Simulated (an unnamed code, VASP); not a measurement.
# PbS: VASP beside the unnamed code

The input INCAR:

```
PREC     = Accurate       # precision mode
ENCUT    = 500            # plane-wave cutoff, eV
EDIFF    = 1E-6           # SCF threshold, eV
ISMEAR   = -1             # smearing method
SIGMA    = 0.02           # smearing width, eV
LREAL    = False          # projectors in reciprocal space
LASPH    = True           # aspherical terms in the spheres
NELM     = 120            # most SCF steps
ALGO     = Normal         # electronic algorithm
ISIF     = 2              # what is computed and relaxed
LWAVE    = False          # write WAVECAR
LCHARG   = False          # write CHGCAR
GGA      = PE             # functional
NBANDS   = 28             # bands
GGA_COMPAT= False
```

KPOINTS

```
regular mesh
0
Gamma
  6 6 2
```

Contents of POSCAR:

```
PbS
1.0
    2.9457095071     -2.9457100775     -0.0000051057
    2.9457095071      2.9457100775     -0.0000051057
   -2.0722572255      0.0000000000     22.0194541426
Pb S
2 2
Direct
    0.7369137518      0.7166982159      0.9340504506
    0.2833017841      0.2630862482      0.0659495494
    0.2408957624      0.2205112984      0.9451405341
    0.7794887016      0.7591042376      0.0548594659
```

Input for the unnamed code:

```yaml
crystal:
  lattice:
    - [2.9457095071, -2.9457100775, -5.1057e-06]
    - [2.9457095071, 2.9457100775, -5.1057e-06]
    - [-2.0722572255, 0.0, 22.0194541426]
  atoms:
    - { symbol: Pb, position: [0.7369137518, 0.7166982159, 0.9340504506] }
    - { symbol: Pb, position: [0.2833017841, 0.2630862482, 0.0659495494] }
    - { symbol: S, position: [0.2408957624, 0.2205112984, 0.9451405341] }
    - { symbol: S, position: [0.7794887016, 0.7591042376, 0.0548594659] }
kpoints:
  mp_grid: { grid: [6, 6, 2] }
  band_path:
    path:
      - [0.0, 0.0, 0.0]
      - [0.0, 0.0, 0.5]
      - [-0.4959193223, 0.4959193223, 0.5]
      - [-0.5040806777, -0.4959193223, 0.5]
      - [-0.5, -0.5, 0.5]
      - [-0.5, 0.5, 0.0]
      - [-0.5, 0.0, 0.5]
      - [-0.5, 0.0, 0.0]
      - [-0.4, 0.0, 0.4]
      - [0.0, 0.403646, 0.0]
    npoints: 1
hamiltonian:
  xc: pbe
scf:
  occupations: { method: fermi_dirac, width: 0.02 }
  n_extra_bands: 5
output:
  forces: true
  stress: true
  eigenvalues: true
```

Change from the starting cell: hydrostatic strain -0.6%.

Alike in both runs: task single point; functional PBE; k mesh 6 × 6 × 2; occupations fermi-dirac, width 0.02 eV; no spin polarisation.

```csv
,VASP,unnamed code
version,VASP 6.6.1,unnamed code
potentials or method,"VASP PAW PBE potentials, release 64 (Pb_d, S)","plane waves, PAW"
plane-wave cutoff (eV),500,420
valence electrons in the cell,40,40
```

```csv
,VASP,unnamed code,unnamed code less VASP
gap on the k mesh at the Fermi level (eV),1.89,1.89,-0.001
rms of the force components (eV/Å),0.106,0.108,+0.0011
```

Atom by atom the forces differ by 0.003 eV/Å (rms over components). The functional is the same, so the differences come from potentials, cutoffs and numerics.

Neither program's run includes spin-orbit coupling.

Run times:

|  | VASP | unnamed code |
| --- | --- | --- |
| wall time | not given | 6.3 s |
| run on | 1 core | 4 threads |
| processor | virtual AMD Turin | Arm Neoverse V2 |
| launch command | `mpirun -np 1 vasp_std > vasp.out` | `dft run input.yaml --threads 4 --pin off --max-ram 4608MiB --backend cpu --events-out ev --progress --plain --runs-dir out` |

Each time is that of a single run on a shared host, so it is rough. A time includes anything else that the run computed. The unnamed code was a development build.
